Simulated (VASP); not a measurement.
# ZnCd5S6 (P3m1) in VASP: further runs, part 2 of 2

VASP 6.6.1.

### Step 3. Single point, PBE

File INCAR:

```
SYSTEM = ZnCd5S6
ALGO = Normal
EDIFF = 1E-6
ENCUT = 500
GGA = PE
GGA_COMPAT = .False.
ISIF = 2
ISMEAR = 0
LASPH = .True.
LCHARG = .False.
LREAL = .False.
LWAVE = .False.
NBANDS = 66
NELM = 120
PREC = Accurate
SIGMA = 0.1
```

File KPOINTS:

```
k-points
0
Gamma
  6 6 1
  0 0 0
```

File POSCAR:

```
ZnCd5S6
1.0
    4.1291501100     -0.0000000289      0.0000000000
   -2.0645750300      3.5759489058      0.0000000000
    0.0000000000      0.0000000000     20.3362000000
Zn Cd S
1 5 6
Direct
    0.3333333333      0.6666666667      0.6665370000
    0.0000000000      0.0000000000      0.9958380000
    0.6666666667      0.3333333333      0.8253410000
    0.0000000000      0.0000000000      0.5068730000
    0.6666666667      0.3333333333      0.3365020000
    0.3333333333      0.6666666667      0.1661680000
    0.0000000000      0.0000000000      0.8701600000
    0.6666666667      0.3333333333      0.6991720000
    0.3333333333      0.6666666667      0.5509400000
    0.0000000000      0.0000000000      0.3811640000
    0.6666666667      0.3333333333      0.2108230000
    0.3333333333      0.6666666667      0.0404810000
```

Potentials or basis: VASP PAW PBE potentials, release 64 (Zn, Cd, S).

On the command line:

```bash
cat potpaw_PBE.64/Zn/POTCAR potpaw_PBE.64/Cd/POTCAR potpaw_PBE.64/S/POTCAR > POTCAR
mpirun -np 1 vasp_std > vasp.out
```

OUTCAR:

```text
SYSTEM = ZnCd5S6
   EDIFF = 1E-6
   ENCUT = 500
   GGA = PE
   ISIF = 2
   ISMEAR = 0
   LASPH = .True.
   LREAL = .False.
   NELM = 120
   PREC = Accurate

 ion  position               nearest neighbor table
   1  0.333  0.667  0.667-   9 2.35   8 2.47   8 2.47   8 2.47
   2  0.000  0.000  0.996-  12 2.55  12 2.55  12 2.55   7 2.56
   3  0.667  0.333  0.825-   7 2.55   7 2.55   7 2.55   8 2.57
   4  0.000  0.000  0.507-   9 2.55   9 2.55   9 2.55  10 2.56
   5  0.667  0.333  0.337-  10 2.55  10 2.55  10 2.55  11 2.56
   6  0.333  0.667  0.166-  11 2.55  11 2.55  11 2.55  12 2.56
   7  0.000  0.000  0.870-   3 2.55   3 2.55   3 2.55   2 2.56
   8  0.667  0.333  0.699-   1 2.47   1 2.47   1 2.47   3 2.57
   9  0.333  0.667  0.551-   1 2.35   4 2.55   4 2.55   4 2.55
  10  0.000  0.000  0.381-   5 2.55   5 2.55   5 2.55   4 2.56
  11  0.667  0.333  0.211-   6 2.55   6 2.55   6 2.55   5 2.56
  12  0.333  0.667  0.040-   2 2.55   2 2.55   2 2.55   6 2.56

  LATTYP: Found a hexagonal cell.
 ALAT       =     4.1291501100
 C/A-ratio  =     4.9250328659

  Lattice vectors:

 A1 = (   4.1291501100,  -0.0000000289,   0.0000000000)
 A2 = (  -2.0645750300,   3.5759489058,   0.0000000000)
 A3 = (   0.0000000000,   0.0000000000,  20.3362000000)

Analysis of symmetry for initial positions (statically):
=====================================================================
 Subroutine PRICEL returns:
 Original cell was already a primitive cell.

 Routine SETGRP: Setting up the symmetry group for a
 hexagonal supercell.

 Subroutine GETGRP returns: Found  6 space group operations
 (whereof  6 operations were pure point group operations)
 out of a pool of 24 trial point group operations.

The static configuration has the point symmetry C_3v.

Analysis of symmetry for dynamics (positions and initial velocities):
=====================================================================
 Subroutine PRICEL returns:
 Original cell was already a primitive cell.

 Routine SETGRP: Setting up the symmetry group for a
 hexagonal supercell.

[... 138 lines left out ...]
 Gauss-broadening in eV      SIGMA  =   0.10
  energy-cutoff  :      500.00
  volume of cell :      300.28
 maximum number of plane-waves:      7669
   NGX = 15   NGY = 15   NGZ = 75

 number of electron     107.9999977 magnetization

 Free energy of the ion-electron system (eV)
  ---------------------------------------------------
  ext. energy  EPLUGINS =         0.00000000
  ---------------------------------------------------
  free energy    TOTEN  =       -37.36948657 eV

  energy without entropy =      -37.36948657  energy(sigma->0) =      -37.36948657

 E-fermi :   1.5888     XC(G=0):  -9.0197

 val. band max:        1.0955051025   @ k =   0.0000   0.0000   0.0000
 cond. band min:       2.1864973448   @ k =   0.0000   0.0000   0.0000
 fundamental gap:      1.0909922423
 Fermi energy:         1.5887547301

 k-point     1 :       0.0000    0.0000    0.0000
  band No.  band energies     occupation
      1     -11.2220      2.00000
      2     -11.0453      2.00000
      3     -10.9931      2.00000
      4     -10.8249      2.00000
      5     -10.7848      2.00000
      6     -10.6816      2.00000
[... 472 lines left out ...]
     65       6.8882      0.00000
     66       7.1302      0.00000

------------------------ aborting loop because EDIFF is reached ----------------------------------------

  FORCE on cell =-STRESS in cart. coord.  units (eV):
  Direction    XX          YY          ZZ          XY          YZ          ZX
  --------------------------------------------------------------------------------------
  -------------------------------------------------------------------------------------
  Total        0.5187453      0.5187453      0.5025647     -0.0000000      0.0000000      0.0000000
  in kB        2.7678529      2.7678529      2.6815186     -0.0000000      0.0000000      0.0000000
  external PRESSURE =       2.7390748 kB  Pullay stress =       0.0000000 kB

 VOLUME and BASIS-vectors are now :
 -----------------------------------------------------------------------------
  energy-cutoff  :      500.00
  volume of cell :      300.28
      direct lattice vectors                 reciprocal lattice vectors
     4.129150110 -0.000000029  0.000000000     0.242180589  0.139823026  0.000000000
    -2.064575030  3.575948906  0.000000000     0.000000002  0.279646055  0.000000000
     0.000000000  0.000000000 20.336200000     0.000000000  0.000000000  0.049173395

 POSITION                                       TOTAL-FORCE (eV/Angst)
 -----------------------------------------------------------------------------------
      0.00000      2.38397     13.55483        -0.000000      0.000000      0.008266
      0.00000      0.00000     20.25156        -0.000000      0.000000     -0.000080
      2.06458      1.19198     16.78430        -0.000000      0.000000     -0.003855
      0.00000      0.00000     10.30787        -0.000000      0.000000      0.000666
      2.06458      1.19198      6.84317        -0.000000      0.000000      0.000327
      0.00000      2.38397      3.37923        -0.000000      0.000000     -0.000613
      0.00000      0.00000     17.69575        -0.000000      0.000000     -0.000874
      2.06458      1.19198     14.21850         0.000000     -0.000000     -0.022706
      0.00000      2.38397     11.20403         0.000000     -0.000000      0.017841
      0.00000      0.00000      7.75143        -0.000000      0.000000      0.000908
      2.06458      1.19198      4.28734        -0.000000     -0.000000     -0.000188
      0.00000      2.38397      0.82323        -0.000000      0.000000      0.000308
 -----------------------------------------------------------------------------------
    total drift:                                0.000001      0.000002     -0.002189

  FREE ENERGIE OF THE ION-ELECTRON SYSTEM (eV)
  ---------------------------------------------------
  free  energy   TOTEN  =       -37.3694865688 eV

  energy  without entropy=      -37.3694865688  energy(sigma->0) =      -37.36948657
```

Wall time 4.1 min (1 thread of Intel Xeon (Emerald Rapids), shared host); peak memory 0.39 GiB.

Results:

```yaml
Free_energy: -37.3695 eV
Pressure: 0.3 GPa
Largest_force: 0.023 eV/Å
Band_gap_on_the_k_mesh: 1.09 eV
```

Forces in eV/Å, atoms in the order of the input:
```
Zn   0.000  0.000  0.008
Cd   0.000  0.000  0.000
Cd   0.000  0.000 -0.004
Cd   0.000  0.000  0.001
Cd   0.000  0.000  0.000
Cd   0.000  0.000 -0.001
S    0.000  0.000 -0.001
S    0.000  0.000 -0.023
S    0.000  0.000  0.018
S    0.000  0.000  0.001
S    0.000  0.000  0.000
S    0.000  0.000  0.000
```
